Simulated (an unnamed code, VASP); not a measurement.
## One calculation of Sn5H, two programs

```
Sn H
1.0
     0.00000    4.38383    4.38383
     4.38383    0.00000    4.38383
     4.38383    4.38383    0.00000
Sn H
5 1
Direct
  0.37630 0.87457 0.87457
  0.87457 0.87457 0.87457
  0.25000 0.25000 0.25000
  0.87457 0.87457 0.37630
  0.87457 0.37630 0.87457
  0.50000 0.50000 0.50000
```

Change from the starting cell: species swapped into the HfNi5 type (F-43m, No. 216).

Alike in both runs: functional PBE; k mesh 4 × 4 × 4; occupations gaussian, width 0.1 eV; no spin polarisation.

The unnamed code relaxed the structure, and its values are those at the end. VASP's run is a single point on that final structure, the one shown.

|  | VASP | unnamed code |
| --- | --- | --- |
| version | VASP 6.6.1 | unnamed code |
| potentials or method | VASP PAW PBE potentials, release 64 (Sn_d, H) | scalar-relativistic, plane waves, PAW |
| plane-wave cutoff (eV) | 520 | 420 |
| valence electrons in the cell | 71 | 71 |

```csv
,VASP,unnamed code,unnamed code less VASP
gap on the k mesh at the Fermi level (eV),none,none,-
pressure (GPa),-0.4,-0.3,+0.05
rms of the force components (eV/Å),0.030,0.031,+0.0005
```

A gap of «none» marks a metal or a gap that the smearing closes. With one functional, cell and mesh, what is left measures potentials, basis and numerics.

Time and hardware:

- unnamed code: 41 s of wall time on 1 thread of an AMD EPYC (Zen 3), started by `dft run input.yaml --threads 1 --pin off --max-ram 2560MiB --backend cpu --events-out ev --progress --plain --runs-dir out`.

Each run was timed once on a shared host, so it is rough. The unnamed code's time covers its whole relaxation, of 4 steps. The unnamed code was a development build.
